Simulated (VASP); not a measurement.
Write the native input for VASP 6.6.1 that does the following.

| Property | Result |
| --- | --- |
| Task | single point |
| Functional | PBE |
| Potentials or basis | VASP PAW PBE potentials, release 64 (Ti_sv) |
| Cutoff | 500 eV |
| k mesh | 6 × 6 × 4 |
| Occupations | fermi-dirac, width 0.05 eV |
| Spin | no spin polarisation |
| Hubbard terms | Ti d U = 2.0 eV |
| Dipole correction | no |
| Further INCAR settings | ALGO = Normal; EDIFF = 1e-06; NBANDS = 19 |

The structure of Ti lies in POSCAR:

```
Ti
1.0
    5.0215195000      0.0000000000      0.0000000000
   -2.5107597500      4.3487634526      0.0000000000
    0.0000000000      0.0000000000      7.9663428000
Ti
2
Direct
    0.3333333333      0.6666666667      0.2500000000
    0.6666666667      0.3333333333      0.7500000000
```

These files were run (other wordings do the same):

INCAR

```
SYSTEM = Ti
PREC = Accurate
ENCUT = 500
EDIFF = 1E-6
ISMEAR = -1
SIGMA = 0.05
LREAL = .FALSE.
LASPH = .TRUE.
NELM = 200
ALGO = Normal
ISIF = 2
LWAVE = .FALSE.
LCHARG = .FALSE.
LMAXMIX = 4
LDAU = .TRUE.
LDAUTYPE = 2
LDAUL = 2
LDAUU = 2
LDAUJ = 0
LDAUPRINT = 1
GGA = PE
NBANDS = 19
GGA_COMPAT = .FALSE.
```

KPOINTS

```
Automatic mesh
0
G
  6 6 4
  0 0 0
```

Potentials or basis: VASP PAW PBE potentials, release 64 (Ti_sv).

Command:

```sh
$ cat potpaw_PBE.64/Ti_sv/POTCAR > POTCAR
$ mpirun -np 1 vasp_std > vasp.out
```

Results of the run:

| Item | Value |
| --- | --- |
| Pressure | -4.9 GPa |
| Band gap on the k mesh | zero (bands 12 and 13 overlap by 0.08 eV) |

Caveat: the cell stands under tension; U without spin polarisation on a metal has little footing; the U is typed as a test and isn't derived for this compound.

Run time: 110 s on 1 thread of Intel Xeon 8481C (shared host), peak memory 0.3 GiB.
